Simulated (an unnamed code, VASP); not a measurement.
# BN: VASP beside the unnamed code

INCAR

```
SYSTEM = BN
PREC = Accurate
ENCUT = 520
EDIFF = 1E-6
ISMEAR = 0
SIGMA = 0.1
LREAL = .FALSE.
LASPH = .TRUE.
NELM = 120
ALGO = Normal
ISIF = 2
LWAVE = .FALSE.
LCHARG = .FALSE.
LDIPOL = .TRUE.
IDIPOL = 3
DIPOL = 0.5 0.5 0.500
GGA = PE
IVDW = 12
NBANDS = 11
GGA_COMPAT = .FALSE.
NELMDL = -8
```

Contents of KPOINTS:

```
regular mesh
0
G
  9 9 1
  0 0 0
```

Contents of POSCAR:

```
BN
1.0
    2.6304372260      0.0000000000      0.0000000000
   -1.3152186130      2.2780254608      0.0000000000
    0.0000000000      0.0000000000     28.0000000000
B N
1 1
Direct
    0.3333333333      0.6666666667      0.5055357143
    0.6666666667      0.3333333333      0.4944642857
```

Input for the unnamed code:

```yaml
crystal:
  lattice:
    - [2.630437226, 0.0, 0.0]
    - [-1.315218613, 2.2780254608, 0.0]
    - [0.0, 0.0, 28.0]
  atoms:
    - { symbol: B, position: [0.3333333333, 0.6666666667, 0.5055357143] }
    - { symbol: "N", position: [0.6666666667, 0.3333333333, 0.4944642857] }
  periodic: [true, true, false]
basis:
  ecutwfc: 420
kpoints:
  mp_grid: { grid: [9, 9, 1] }
hamiltonian:
  xc: pbe
  pseudopotentials: { kind: paw, paw: { folder: soft_1 } }
  dispersion: d3bj
scf:
  occupations: { method: gaussian, width: 0.1 }
output:
  forces: true
  stress: true
  eigenvalues: true
```

Alike in both runs: task single point; functional PBE; dispersion D3(BJ); k mesh 9 × 9 × 1; occupations gaussian, width 0.1 eV; no spin polarisation.

```csv
,VASP,unnamed code
version,VASP 6.6.1,unnamed code
potentials or method,"VASP PAW PBE potentials, release 64 (B, N), cutoff 520 eV","scalar-relativistic, plane waves, PAW"
valence electrons in the cell,8,8
```

|  | VASP | unnamed code | unnamed code less VASP |
| --- | --- | --- | --- |
| gap on the k mesh at the Fermi level (eV) | 3.75 | 3.75 | +0.008 |
| least direct gap on the mesh (eV) | 3.82 | 3.83 | +0.003 |
| rms of the force components (eV/Å) | 2.558 | 2.558 | +0.0001 |

Atom by atom the forces differ by 0.000 eV/Å (rms over components).

Time and hardware:

- unnamed code: 3.6 s of wall time on 1 thread of an Arm Neoverse V1, started by `dft run input.yaml --threads 1 --pin off --max-ram 3072MiB --backend cpu --events-out ev --progress --plain --runs-dir out`.

Each run was timed once on a shared host, so it is rough. A run may also have computed things that aren't shown. The unnamed code was a development build.
